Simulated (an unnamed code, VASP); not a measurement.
Ge: VASP beside the unnamed code

The input INCAR:

```
PREC = Accurate
ENCUT = 520
EDIFF = 1E-7
ISMEAR = 0
SIGMA = 0.15
LREAL = F
LASPH = T
NELM = 80
ALGO = Fast
ISIF = 2
LWAVE = F
LCHARG = F
GGA = PS
NBANDS = 36
```

File KPOINTS:

```
regular mesh
0
Gamma
  12 12 8
```

File POSCAR:

```
Ge
1.0
    3.7970528728      0.0000000000      0.0000000000
   -1.8985264364      3.2883442473      0.0000000000
    0.0000000000      0.0000000000      6.2493425316
Ge
4
Direct
    0.0000000000      0.0000000000      0.0711500000
    0.0000000000      0.0000000000      0.5711500000
    0.2543246890      0.6666666667      0.7971474751
    0.6666666667      0.3333333333      0.3211500000
```

Input for the unnamed code:

```yaml
crystal:
  lattice:
    - [3.7970528728, 0.0, 0.0]
    - [-1.8985264364, 3.2883442473, 0.0]
    - [0.0, 0.0, 6.2493425316]
  atoms:
    - { symbol: Ge, position: [0.0, 0.0, 0.07115] }
    - { symbol: Ge, position: [0.0, 0.0, 0.57115] }
    - { symbol: Ge, position: [0.254324689, 0.6666666667, 0.7971474751] }
    - { symbol: Ge, position: [0.6666666667, 0.3333333333, 0.32115] }
basis:
  ecutwfc: 420
kpoints:
  mp_grid: { grid: [12, 12, 8] }
hamiltonian:
  xc: pbesol
scf:
  occupations: { method: gaussian, width: 0.15 }
output:
  forces: true
  stress: true
  eigenvalues: true
```

Alike in both runs: task single point; functional PBEsol; k mesh 12 × 12 × 8; occupations gaussian, width 0.15 eV; no spin polarisation.

|  | VASP | unnamed code |
| --- | --- | --- |
| version | VASP 6.6.1 | unnamed code |
| potentials or method | VASP PAW PBE potentials, release 64 (Ge_d) | scalar-relativistic, plane waves, PAW |
| plane-wave cutoff (eV) | 520 | 420 |
| valence electrons in the cell | 56 | 56 |

The unnamed code gave:

```
gap on the k mesh at the Fermi level (eV)                     : none
pressure (GPa)                                                : 1.6
traceless stress, the component that is largest in VASP (GPa) : -2.30
rms of the force components (eV/Å)                            : 0.596
```

Which values does VASP return?

gap on the k mesh at the Fermi level (eV): none; pressure (GPa): 1.6; traceless stress, the component that is largest in VASP (GPa): -2.30; rms of the force components (eV/Å): 0.594.

VASP's potentials were made for PBE, not for PBEsol. Atom by atom the forces differ by 0.002 eV/Å (rms over components). A gap of «none» marks a metal or a gap that the smearing closes.

How long it took:

- unnamed code: 36 s of wall time on 2 threads of an Intel Xeon Platinum 8488C (Sapphire Rapids), started by `dft run input.yaml --threads 2 --pin off --max-ram 5120MiB --backend cpu --events-out ev --progress --plain --runs-dir out`.

Each time is that of a single run on a shared host, so it is rough. A run may also have computed things that aren't shown. The unnamed code was a development build.
